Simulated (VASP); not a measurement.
Wanted: the native input for a VASP 6.6.1 run.

```yaml
Task: single point
Functional: PBE
Potentials_or_basis: VASP PAW PBE potentials, release 64 (La, O)
Cutoff: 520 eV
k_mesh: 8 × 8 × 8
Occupations: fermi-dirac, width 0.0612256 eV
Spin: no spin polarisation
Dipole_correction: no
Further_INCAR_settings: ALGO = Normal; EDIFF = 1e-06; NBANDS = 22
```

The structure of LaO3 (ReO3 type) lies in POSCAR:

```
LaO3
1.0
    4.5793124839      0.0000000000      0.0000000000
    0.0000000000      4.5793124839      0.0000000000
    0.0000000000      0.0000000000      4.5793124839
La O
1 3
Direct
    0.0000000000      0.0000000000      0.0000000000
    0.5000000000      0.0000000000      0.0000000000
    0.0000000000      0.5000000000      0.0000000000
    0.0000000000      0.0000000000      0.5000000000
```

One way to write it, as run:

INCAR

```
SYSTEM = LaO3
  PREC = Accurate
  ENCUT = 520
  EDIFF = 1E-6
  ISMEAR = -1
  SIGMA = 0.06122561905347299
  LREAL = .FALSE.
  LASPH = .TRUE.
  NELM = 100
  ALGO = Normal
  ISIF = 2
  LWAVE = .FALSE.
  LCHARG = .TRUE.
  GGA = PE
  LELF = .TRUE.
  LVHAR = .TRUE.
  NBANDS = 22
```

KPOINTS

```
Automatic mesh
0
G
  8 8 8
  0 0 0
```

Potentials or basis: VASP PAW PBE potentials, release 64 (La, O).

The run is started by

```bash
$ cat potpaw_PBE.64/La/POTCAR potpaw_PBE.64/O/POTCAR > POTCAR
$ mpirun -np 1 vasp_std > vasp.out
```

It gave:

| Property | Result |
| --- | --- |
| Pressure | -1.6 GPa |

Caveat: an odd number of electrons without spin polarisation forces a metal; a magnetic or distorted state may lie lower.

Wall time 56 s on 1 thread of Intel(R) Xeon(R) Platinum 8259CL CPU @ 2.50GHz (Skylake/Cascade Lake), with other jobs on the host, peak memory 0.25 GiB.
